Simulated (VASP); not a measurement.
# Al in VASP: notebook

Al is run at these levels: PBE; tasks: single point.

All numbers are computed with VASP 6.6.1; they aren't measurements. Logs are shortened: lines on timing, memory, paths and dates and some standing lists are left out, and cuts for length are marked.

**1. The cell of the first run**

The cell holds a slab with vacuum, 18 atoms: a = 12.150 Å, b = 5.728 Å, c = 14.864 Å, α = 90.00°, β = 90.00°, γ = 90.00°.

**2. Single point, PBE**

INCAR

```
ALGO     = Normal         # electronic algorithm
EDIFF    = 1E-6           # SCF threshold, eV
ENCUT    = 400            # plane-wave cutoff, eV
GGA      = PE             # functional
GGA_COMPAT= False        
ISIF     = 2              # what is computed and relaxed
ISMEAR   = -1             # smearing method
LASPH    = True           # aspherical terms in the spheres
LCHARG   = False          # write CHGCAR
LREAL    = False          # projectors in reciprocal space
LWAVE    = False          # write WAVECAR
NBANDS   = 42             # bands
NELM     = 120            # most SCF steps
NELMDL   = -8           
PREC     = Accurate       # precision mode
SIGMA    = 0.1            # smearing width, eV
```

KPOINTS

```
k-points
0
Gamma
  1 2 1
```

POSCAR

```
Al
1.0
   12.1500000000      0.0000000000      0.0000000000
    0.0000000000      5.7275650000      0.0000000000
    0.0000000000      0.0000000000     14.8637820000
Al
18
Direct
    0.0000000000      0.0000000000      0.0672776283
    0.3333333333      0.0000000000      0.0672776283
    0.6666666667      0.0000000000      0.0672776283
    0.0000000000      0.5000030554      0.0672776283
    0.3333333333      0.5000030554      0.0672776283
    0.6666666667      0.5000030554      0.0672776283
    0.1460493827      0.2305342672      0.1805462432
    0.4675390947      0.1975359511      0.2086077420
    0.8156460905      0.2413591116      0.1605916987
    0.1582386831      0.7499522048      0.1537091973
    0.4999094650      0.7060242878      0.1840715909
    0.8079917695      0.7141952994      0.2032120762
   -0.0406666667      0.0246352508      0.2681349874
    0.3220740741     -0.0618936669      0.2886210253
    0.6359176955     -0.0225401196      0.2890112355
   -0.0285185185      0.4738662940      0.2889910522
    0.3080905350      0.4420203001      0.2890650576
    0.6395144033      0.4892131298      0.2938215859
```

Potentials or basis: VASP PAW PBE potentials, release 64 (Al).

On the command line:

```
cat potpaw_PBE.64/Al/POTCAR > POTCAR
mpirun -np 1 vasp_std > vasp.out
```

OUTCAR:

```text
EDIFF = 1E-6
   ENCUT = 400
   GGA = PE
   ISIF = 2
   ISMEAR = -1
   LASPH = True
   LREAL = False
   NELM = 120
   NELMDL = -8
   PREC = Accurate

 ion  position               nearest neighbor table
   1  0.000  0.000  0.067-  10 2.72   7 2.78   4 2.86   4 2.86   9 2.98  13 3.03
   2  0.333  0.000  0.067-   5 2.86   5 2.86  10 2.87   8 2.89   7 3.12  11 3.15  14 3.31
   3  0.667  0.000  0.067-   9 2.67   6 2.86   6 2.86  12 3.12  11 3.15  15 3.32
   4  0.000  0.500  0.067-  10 2.72   1 2.86   1 2.86   7 2.89   9 3.02  16 3.32  12 3.32
   5  0.333  0.500  0.067-   2 2.86   2 2.86  10 2.87  11 2.92   8 3.17   7 3.22  17 3.33
   6  0.667  0.500  0.067-   9 2.72   3 2.86   3 2.86  11 2.92  12 2.92
   7  0.146  0.231  0.181-   1 2.78  10 2.79  17 2.82  13 2.87   4 2.89  10 3.01  16 3.01   2 3.12
                            14 3.16   5 3.22
   8  0.468  0.198  0.209-  14 2.60  17 2.67  15 2.68  11 2.87   2 2.89  18 2.96  11 2.96   5 3.17

   9  0.816  0.241  0.161-   3 2.67  13 2.67   6 2.72  12 2.78   1 2.98  16 3.00   4 3.02  12 3.09
                            18 3.24  15 3.27
  10  0.158  0.750  0.154-   4 2.72   1 2.72   7 2.79   5 2.87   2 2.87   7 3.01  14 3.02  17 3.24
                            13 3.35
  11  0.500  0.706  0.184-  18 2.66  15 2.75   8 2.87   5 2.92   6 2.92   8 2.96  14 2.97   2 3.15
                             3 3.15  17 3.19
  12  0.808  0.714  0.203-  16 2.73  13 2.73  18 2.77   9 2.78  15 2.88   6 2.92   9 3.09   3 3.12
                             4 3.32
  13  0.959  0.025  0.268-  16 2.60   9 2.67  12 2.73   7 2.87   1 3.03  16 3.17  10 3.35
  14  0.322  0.938  0.289-   8 2.60  17 2.85  17 2.89  11 2.97  10 3.02   7 3.16   2 3.31
  15  0.636  0.977  0.289-   8 2.68  11 2.75  18 2.80  12 2.88  18 2.93   9 3.27   3 3.32
  16  0.971  0.474  0.289-  13 2.60  12 2.73   9 3.00   7 3.01  13 3.17   4 3.32
  17  0.308  0.442  0.289-   8 2.67   7 2.82  14 2.85  14 2.89  11 3.19  10 3.24   5 3.33
  18  0.640  0.489  0.294-  11 2.66  12 2.77  15 2.80  15 2.93   8 2.96   9 3.24

  LATTYP: Found a simple orthorhombic cell.
 ALAT       =     5.7275650000
 B/A-ratio  =     2.1213203167
 C/A-ratio  =     2.5951310897

  Lattice vectors:

 A1 = (   0.0000000000,  -5.7275650000,   0.0000000000)
 A2 = (  12.1500000000,   0.0000000000,   0.0000000000)
 A3 = (   0.0000000000,   0.0000000000,  14.8637820000)

Analysis of symmetry for initial positions (statically):
=====================================================================
 Subroutine PRICEL returns:
 Original cell was already a primitive cell.

 Routine SETGRP: Setting up the symmetry group for a
 simple orthorhombic supercell.

 Subroutine GETGRP returns: Found  1 space group operations
 (whereof  1 operations were pure point group operations)
 out of a pool of  8 trial point group operations.

The static configuration has the point symmetry C_1 .

Analysis of symmetry for dynamics (positions and initial velocities):
=====================================================================
 Subroutine PRICEL returns:
 Original cell was already a primitive cell.

 Routine SETGRP: Setting up the symmetry group for a
 simple orthorhombic supercell.

 Subroutine GETGRP returns: Found  1 space group operations
 (whereof  1 operations were pure point group operations)
 out of a pool of  8 trial point group operations.

The dynamic configuration has the point symmetry C_1 .

 Subroutine INISYM returns: Found  1 space group operations
 (whereof  1 operations are pure point group operations),
 and found     1 'primitive' translations

----------------------------------------------------------------------------------------

                                     Primitive cell

  volume of cell :    1034.3693

  direct lattice vectors                    reciprocal lattice vectors
    12.150000000  0.000000000  0.000000000     0.082304527  0.000000000  0.000000000
     0.000000000  5.727565000  0.000000000     0.000000000  0.174594265  0.000000000
     0.000000000  0.000000000 14.863782000     0.000000000  0.000000000  0.067277628

  length of vectors
    12.150000000  5.727565000 14.863782000     0.082304527  0.174594265  0.067277628

  position of ions in fractional coordinates (direct lattice)
     0.000000000  0.000000000  0.067277628
     0.333333333  0.000000000  0.067277628
     0.666666667  0.000000000  0.067277628
     0.000000000  0.500003055  0.067277628
     0.333333333  0.500003055  0.067277628
     0.666666667  0.500003055  0.067277628
[... 10 lines left out ...]
     0.308090535  0.442020300  0.289065058
     0.639514403  0.489213130  0.293821586

  ion indices of the primitive-cell ions
   primitive index   ion index
                 1           1
                 2           2
                 3           3
                 4           4
                 5           5
                 6           6
[... 10 lines left out ...]
                17          17
                18          18

----------------------------------------------------------------------------------------

 KPOINTS: k-points

Automatic generation of k-mesh.
 Grid dimensions read from file:
 generate k-points for:    1    2    1

 Generating k-lattice:

  Cartesian coordinates                     Fractional coordinates (reciprocal lattice)
     0.082304527  0.000000000  0.000000000     1.000000000  0.000000000  0.000000000
     0.000000000  0.087297132  0.000000000     0.000000000  0.500000000  0.000000000
     0.000000000  0.000000000  0.067277628     0.000000000  0.000000000  1.000000000

  Length of vectors
     0.082304527  0.087297132  0.067277628

  Shift w.r.t. Gamma in fractional coordinates (k-lattice)
     0.000000000  0.000000000  0.000000000

 Subroutine IBZKPT returns following result:
 ===========================================

 Found      2 irreducible k-points:

 Following reciprocal coordinates:
            Coordinates               Weight
  0.000000  0.000000  0.000000      1.000000
  0.000000  0.500000  0.000000      1.000000
   k-points           NKPTS =      2   k-points in BZ     NKDIM =      2   number of bands    NBANDS=     42
   number of dos      NEDOS =    301   number of ions     NIONS =     18
   total plane-waves  NPLWV = 313600
   dimension x,y,z NGX =    80 NGY =   40 NGZ =   98
   dimension x,y,z NGXF=   160 NGYF=   80 NGZF=  196
   ions per type =              18
   NGX,Y,Z   is equivalent  to a cutoff of  10.95, 11.61, 10.96 a.u.
   NGXF,Y,Z  is equivalent  to a cutoff of  21.89, 23.22, 21.92 a.u.
 SYSTEM =  unknown system
   PREC   = accura    normal or accurate (medium, high low for compatibility)
   ISTART =      0    job   : 0-new  1-cont  2-samecut
   ICHARG =      2    charge: 1-file 2-atom 10-const
   ISPIN  =      1    spin polarized calculation?
   LNONCOLLINEAR =      F non collinear calculations
   LSORBIT =      F    spin-orbit coupling
   LASPH  =      T    aspherical Exc in radial PAW
   ENCUT  =  400.0 eV  29.40 Ry    5.42 a.u.  19.81  9.34 24.24*2*pi/ulx,y,z
   NELM   =    120;   NELMIN=  2; NELMDL= -8     # of ELM steps
   EDIFF  = 0.1E-05   stopping-criterion for ELM
   LREAL  =      F    real-space projection
   EDIFFG = 0.1E-04   stopping-criterion for IOM
   NSW    =      0    number of steps for IOM
   IBRION =     -1    ionic relax: 0-MD 1-quasi-New 2-CG
   NFREE  =      0    steps in history (QN), initial steepest desc. (CG)
   ISIF   =      2    stress and relaxation
   ISYM   =      2    0-nonsym 1-usesym 2-fastsym
   POTIM  = 0.5000    time-step for ionic-motion
   TEBEG  =    0.0;   TEEND  =   0.0 temperature during run
   PSTRESS=    0.0 pullay stress
   NELECT =      54.0000    total number of electrons
   NUPDOWN=      -1.0000    fix difference up-down
   EMIN   =  10.00;   EMAX   =-10.00  energy-range for DOS
   EFERMI =   0.00;   METHOD = LEGACY
   ISMEAR =    -1;   SIGMA  =   0.10  broadening in eV -4-tet -1-fermi 0-gaus
   EFERMI_NEDOS =   21; number of points for ismear=-14 and -15
   IALGO  =     38    algorithm
   IMIX   =      4    mixing-type and parameters
     AMIX     =   0.40;   BMIX     =  1.00
     AMIX_MAG =   1.60;   BMIX_MAG =  1.00
  volume/ion in A,a.u.               =      57.46       387.79
  Fermi-wavevector in a.u.,A,eV,Ry     =   0.611854  1.156236  5.093543  0.374365
  Thomas-Fermi vector in A             =   1.667929
   LORBIT       =      0    0 simple, 1 ext, 2 COOP (PROOUT), +10 PAW based schemes
   GGA     = PE    functional components
   LHFCALC =     F    Hartree Fock is set to
   AEXX    =    0.0000 exact exchange contribution
   IVDW    =     0    specifies the selected vdW correction
   LEPSILON=     F    determine dielectric tensor
   LRPA    =     F    only Hartree local field effects (RPA)
 non-spin polarized calculation
  energy-cutoff  :      400.00
  volume of cell :     1034.37
 maximum number of plane-waves:     18802
 NGX is ok and might be reduce to    80

 number of electron      54.0000000 magnetization

 Free energy of the ion-electron system (eV)
  ---------------------------------------------------
  ext. energy  EPLUGINS =         0.00000000
  ---------------------------------------------------
  free energy    TOTEN  =       -57.21268366 eV

  energy without entropy =      -56.89929996  energy(sigma->0) =      -57.05599181

 E-fermi :  -0.8330     XC(G=0):  -4.4508

 val. band max:       -0.9479972886   @ k =   0.0000   0.0000   0.0000
 cond. band min:      -0.8110389045   @ k =   0.0000   0.5000   0.0000
 fundamental gap:      0.1369583842
 Fermi energy:        -0.8329981265

 k-point     1 :       0.0000    0.0000    0.0000
  band No.  band energies     occupation
      1      -9.6731      2.00000
      2      -8.7717      2.00000
      3      -8.6344      2.00000
      4      -6.8329      2.00000
      5      -6.3501      2.00000
      6      -5.9520      2.00000
[... 31 lines left out ...]
     38       1.5034      0.00000
     39       1.5762      0.00000

 k-point     2 :       0.0000    0.5000    0.0000
  band No.  band energies     occupation
      1      -8.6444      2.00000
      2      -8.5292      2.00000
      3      -7.8290      2.00000
      4      -7.6154      2.00000
      5      -7.4700      2.00000
      6      -7.3816      2.00000
[... 31 lines left out ...]
     38       1.3979      0.00000
     39       1.8292      0.00000
 [bands above 39 left out]

------------------------ aborting loop because EDIFF is reached ----------------------------------------

  FORCE on cell =-STRESS in cart. coord.  units (eV):
  Direction    XX          YY          ZZ          XY          YZ          ZX
  --------------------------------------------------------------------------------------
  -------------------------------------------------------------------------------------
  Total      -10.7356310    -24.5626027      0.4655000      0.2346711     -0.0576510      1.8619522
  in kB      -16.6288619    -38.0460290      0.7210321      0.3634917     -0.0892980      2.8840546
  external PRESSURE =     -17.9846196 kB  Pullay stress =       0.0000000 kB

 VOLUME and BASIS-vectors are now :
 -----------------------------------------------------------------------------
  energy-cutoff  :      400.00
  volume of cell :     1034.37
      direct lattice vectors                 reciprocal lattice vectors
    12.150000000  0.000000000  0.000000000     0.082304527  0.000000000  0.000000000
     0.000000000  5.727565000  0.000000000     0.000000000  0.174594265  0.000000000
     0.000000000  0.000000000 14.863782000     0.000000000  0.000000000  0.067277628

 POSITION                                       TOTAL-FORCE (eV/Angst)
 -----------------------------------------------------------------------------------
      0.00000      0.00000      1.00000        -0.420199      0.401343     -0.113934
      4.05000      0.00000      1.00000        -0.050145     -0.057328      0.185698
      8.10000      0.00000      1.00000        -0.206297     -0.307088      0.045838
      0.00000      2.86380      1.00000        -0.398760     -0.422318     -0.024673
      4.05000      2.86380      1.00000         0.100056     -0.068893      0.193289
      8.10000      2.86380      1.00000        -0.193041      0.199273      0.020149
[... 10 lines left out ...]
      3.74330      2.53170      4.29660        -0.411465      0.304779      0.026166
      7.77010      2.80200      4.36730         0.309373     -0.270986      0.094854
 -----------------------------------------------------------------------------------
    total drift:                                0.000015     -0.000015      0.000006

  FREE ENERGIE OF THE ION-ELECTRON SYSTEM (eV)
  ---------------------------------------------------
  free  energy   TOTEN  =       -57.2126836643 eV

  energy  without entropy=      -56.8992999619  energy(sigma->0) =      -57.05599181
```

Run time: 1.9 min. Hardware: 1 thread of Intel Xeon 8481C, shared host; peak memory 0.58 GiB.

What came out:

* Free energy: -57.2127 eV
* Largest force: 0.974 eV/Å
* Band gap on the k mesh: zero (bands 27 and 28 overlap by 0.58 eV)

Forces in eV/Å, atoms in the order of the input:
```
Al  -0.420  0.401 -0.114
Al  -0.050 -0.057  0.186
Al  -0.206 -0.307  0.046
Al  -0.399 -0.422 -0.025
Al   0.100 -0.069  0.193
Al  -0.193  0.199  0.020
Al   0.622  0.212  0.132
Al   0.479  0.292 -0.456
Al   0.487  0.056 -0.289
Al   0.547 -0.142 -0.009
Al  -0.816  0.083 -0.524
Al  -0.319  0.318  0.069
Al   0.289 -0.541  0.403
Al  -0.675 -0.311  0.091
Al   0.567 -0.061  0.234
Al   0.090  0.315 -0.077
Al  -0.411  0.305  0.026
Al   0.309 -0.271  0.095
```

Caveat: the k points lie up to 0.55 Å⁻¹ apart, too coarse for converged energies and pressures of a metal; there is no dipole correction, which matters where the two faces differ.

**3. Single point, PBE**

INCAR

```
SYSTEM = Al
PREC     = Accurate       ! precision mode
ENCUT    = 400            ! plane-wave cutoff, eV
EDIFF    = 1E-6           ! SCF threshold, eV
ISMEAR   = -1             ! smearing method
SIGMA    = 0.1            ! smearing width, eV
LREAL    = .False.        ! projectors in reciprocal space
LASPH    = .True.         ! aspherical terms in the spheres
NELM     = 120            ! most SCF steps
ALGO     = Normal         ! electronic algorithm
ISIF     = 2              ! what is computed and relaxed
LWAVE    = .False.        ! write WAVECAR
LCHARG   = .False.        ! write CHGCAR
GGA      = PE             ! functional
NBANDS   = 42             ! bands
GGA_COMPAT= .False.      
NELMDL   = -8
```

KPOINTS

```
regular mesh
0
Gamma
  1 2 1
  0 0 0
```

POSCAR

```
Al
1.0
   12.1500000000      0.0000000000      0.0000000000
    0.0000000000      5.7275650000      0.0000000000
    0.0000000000      0.0000000000     14.8637820000
Al
18
Direct
    0.0000000000      0.0000000000      0.0672776283
    0.3333333333      0.0000000000      0.0672776283
    0.6666666667      0.0000000000      0.0672776283
    0.0000000000      0.5000030554      0.0672776283
    0.3333333333      0.5000030554      0.0672776283
    0.6666666667      0.5000030554      0.0672776283
    0.1588312757      0.2219791482      0.1483000760
    0.4613251029      0.2300803221      0.2882039040
    0.8203786008      0.2790889322      0.1500896609
    0.1563292181      0.7314452128      0.1570932620
    0.4594238683      0.7686512506      0.2212222973
    0.8273662551      0.8007067576      0.1884513645
    0.0052757202     -0.0016586455      0.2927922382
    0.2782633745     -0.0265557877      0.2732211761
    0.6491934156     -0.0463373179      0.2905317099
   -0.0324444444      0.4447788895      0.2950729498
    0.2654156379      0.4696585722      0.3126795051
    0.6622551440      0.4612082098      0.2866026964
```

Potentials or basis: VASP PAW PBE potentials, release 64 (Al).

On the command line:

```
cat potpaw_PBE.64/Al/POTCAR > POTCAR
mpirun -np 1 vasp_std > vasp.out
```

It took 2.2 min on 1 thread of Intel Xeon 8481C, shared host; peak memory 0.61 GiB.

The run converged. Its results:

```
Free energy            : -57.1304 eV
Largest force          : 0.979 eV/Å
Band gap on the k mesh : zero (bands 27 and 28 overlap by 0.73 eV)
```

Forces on the atoms (eV/Å):
```
Al  -0.962 -0.184  0.019
Al   0.336 -0.171  0.450
Al  -0.095 -0.328  0.104
Al  -0.636 -0.015 -0.041
Al   0.377  0.006  0.319
Al  -0.500  0.560 -0.081
Al   0.244  0.554  0.325
Al   0.260  0.471 -0.152
Al   0.753 -0.099  0.312
Al   0.079 -0.250 -0.074
Al   0.341 -0.835 -0.147
Al   0.148 -0.423 -0.020
Al  -0.001 -0.689 -0.269
Al  -0.406  0.040  0.469
Al   0.143 -0.146 -0.082
Al  -0.065  0.861 -0.341
Al   0.031  0.246 -0.650
Al  -0.048  0.405 -0.139
```

Levels at points of the mesh, in eV from the Fermi level:
```
           k point  band 25  band 26  band 27  band 28  band 29  band 30
(0.00, 0.00, 0.00)    -0.87    -0.62    -0.27    -0.13     0.08     0.23
(0.00, 0.50, 0.00)    -0.40    -0.22     0.60     0.79     0.97     1.02
```

Caveat: the k points lie up to 0.55 Å⁻¹ apart, too coarse for converged energies and pressures of a metal; the atoms stand as in a frame of molecular dynamics; there is no dipole correction, which matters where the two faces differ.

The gap in the log of VASP goes by the Fermi energy; the results here count the filled bands.